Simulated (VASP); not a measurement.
Here is a VASP 6.6.1 calculation.

File INCAR:

```
SYSTEM = PtSe2
PREC = Accurate
ENCUT = 520
EDIFF = 1E-7
ISMEAR = 0
SIGMA = 0.05
LREAL = .FALSE.
LASPH = .TRUE.
NELM = 80
ALGO = Normal
ISIF = 2
LWAVE = .FALSE.
LCHARG = .TRUE.
LDIPOL = .TRUE.
IDIPOL = 3
DIPOL = 0.5 0.5 0.500
GGA = PE
IVDW = 12
LELF = .TRUE.
LVHAR = .TRUE.
LVACPOTAV = .TRUE.
NBANDS = 18
```

File KPOINTS:

```
regular mesh
0
G
  12 12 1
  0 0 0
```

POSCAR

```
PtSe2
1.0
    3.7071910316      0.0000000000      0.0000000000
   -1.8535955158      3.2105216101      0.0000000000
    0.0000000000      0.0000000000     22.5310000870
Se Pt
2 1
Direct
    0.6666666667      0.3333333333      0.4412174416
    0.3333333333      0.6666666667      0.5587826118
    0.0000000000      0.0000000000      0.4999999467
```

Potentials or basis: VASP PAW PBE potentials, release 64 (Se, Pt).

The run is started by

```sh
$ cat potpaw_PBE.64/Se/POTCAR potpaw_PBE.64/Pt/POTCAR > POTCAR
$ mpirun -np 1 vasp_std > vasp.out
```

Question: Estimate the ionisation potential of the upper face.

Answer: 5.65 eV.

Question: Estimate the band gap on the k mesh.

Answer: 1.37 eV (least direct gap 1.66 eV).

Question: What does it give for the dispersion energy per atom?

Answer: -0.299 eV.

Caveat: spin-orbit coupling is left out, which moves the levels of the heavy elements.

Timing: the PBE+D3(BJ) single point behind this (3 atoms in its input) needed 2.6 min of wall time on one MPI rank of Intel Xeon 8481C. The host was shared with other jobs, which can slow a run.
